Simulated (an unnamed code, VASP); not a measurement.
Two plane-wave programs on H18CO9

```
O H C
1.0
     6.70176    0.00000    0.00000
     0.00000    6.70176    0.00000
     0.00000    0.00000    6.70176
O H C
9 18 1
Direct
  0.18717 0.48444 0.48577
  0.96457 0.04938 0.83193
  0.61325 0.71535 0.47206
  0.27950 0.97884 0.50724
  0.60198 0.18976 0.21835
  0.38390 0.51294 0.07630
  0.02298 0.46217 0.87840
  0.75939 0.74662 0.04874
  0.58761 0.29407 0.60351
  0.31413 0.44255 0.53916
  0.21983 0.52720 0.35138
  0.98689 0.19238 0.85119
  0.04584 0.01558 0.71691
  0.67754 0.72050 0.34229
  0.63649 0.58277 0.52384
  0.32586 0.05481 0.39287
  0.35489 0.85479 0.49772
  0.71119 0.11058 0.16911
  0.63778 0.22662 0.35556
  0.48094 0.61633 0.04742
  0.46585 0.39806 0.11298
  0.15415 0.48287 0.94058
  0.04167 0.49908 0.73893
  0.82055 0.85604 0.97609
  0.84189 0.63454 0.00515
  0.61769 0.99949 0.66305
  0.48264 0.15922 0.85371
  0.56074 0.14626 0.70740
```

Alike in both runs: functional r2SCAN; dispersion D3(BJ); k mesh 1 × 1 × 1; occupations fermi-dirac, width 0.02 eV; no spin polarisation.

The unnamed code relaxed the structure, and its values are those at the end. VASP's run is a single point on that final structure, the one shown.

```csv
,VASP,unnamed code
version,VASP 6.6.1,unnamed code
potentials or method,"VASP PAW PBE potentials, release 64 (O, H, C)","scalar-relativistic, plane waves, PAW"
plane-wave cutoff (eV),520,500
valence electrons in the cell,76,76
```

|  | VASP | unnamed code | unnamed code less VASP |
| --- | --- | --- | --- |
| rms of the force components (eV/Å) | 0.124 | 0.085 | -0.0388 |

VASP's potentials were made for PBE, not for r2SCAN. One of these differences is far larger than is usual between the two programs; its cause wasn't traced. The unnamed code's warnings: dispersion damping borrowed.

Noted on VASP's run: the standard files for N, O and F lose accuracy on very short bonds.

How long it took:

|  | unnamed code | VASP |
| --- | --- | --- |
| wall time | 214 s | not given |
| run on | 1 thread | 1 core |
| processor | Arm Neoverse V2 | Intel Xeon 6975P-C (Granite Rapids) |
| launch command | `dft run input.yaml --threads 1 --pin off --max-ram 3072MiB --backend cpu --events-out ev --progress --plain --runs-dir out` | `mpirun -np 1 vasp_gam > vasp.out` |

Each time is that of a single run on a shared host, so it is rough. The unnamed code's time covers its whole relaxation, of 16 steps. The unnamed code was a development build.
